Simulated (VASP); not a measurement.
Here is a VASP 6.6.1 calculation.

File INCAR:

```
ALGO     = Normal         # electronic algorithm
EDIFF    = 1E-6           # SCF threshold, eV
ENCUT    = 500            # plane-wave cutoff, eV
GGA      = PE             # functional
GGA_COMPAT= False        
ISIF     = 2              # what is computed and relaxed
ISMEAR   = 0              # smearing method
LASPH    = True           # aspherical terms in the spheres
LCHARG   = True           # write CHGCAR
LELF     = True           # ELF
LREAL    = False          # projectors in reciprocal space
LVHAR    = True         
LWAVE    = False          # write WAVECAR
NBANDS   = 17             # bands
NELM     = 120            # most SCF steps
PREC     = Accurate       # precision mode
SIGMA    = 0.1            # smearing width, eV
```

File KPOINTS:

```
k-points
0
Gamma
  15 15 8
```

POSCAR

```
Hf
1.0
    3.2050008920      0.0000000000      0.0000000000
   -1.6025004460      2.7756121916      0.0000000000
    0.0000000000      0.0000000000      5.0665808647
Hf
2
Direct
    0.3333333333      0.6666666667      0.2500000000
    0.6666666667      0.3333333333      0.7500000000
```

Potentials or basis: VASP PAW PBE potentials, release 64 (Hf_pv).

Launch:

```console
$ cat potpaw_PBE.64/Hf_pv/POTCAR > POTCAR
$ mpirun -np 1 vasp_std > vasp.out
```

Question: What does it give for the pressure?

Answer: -0.4 GPa.

Question: What does it give for the band gap on the k mesh?

Answer: Zero (bands 10 and 11 overlap by 1.61 eV).

Stress tensor (GPa, compression positive):
```
-0.42  0.00  0.00
 0.00 -0.42  0.00
 0.00  0.00 -0.49
```

Caveat: spin-orbit coupling is left out, which moves the levels of the heavy elements.

The PBE single point behind this (2 atoms in its input) needed 45 s of wall time on one MPI rank of Intel Xeon 8481C. The host was shared, so the time is rough.
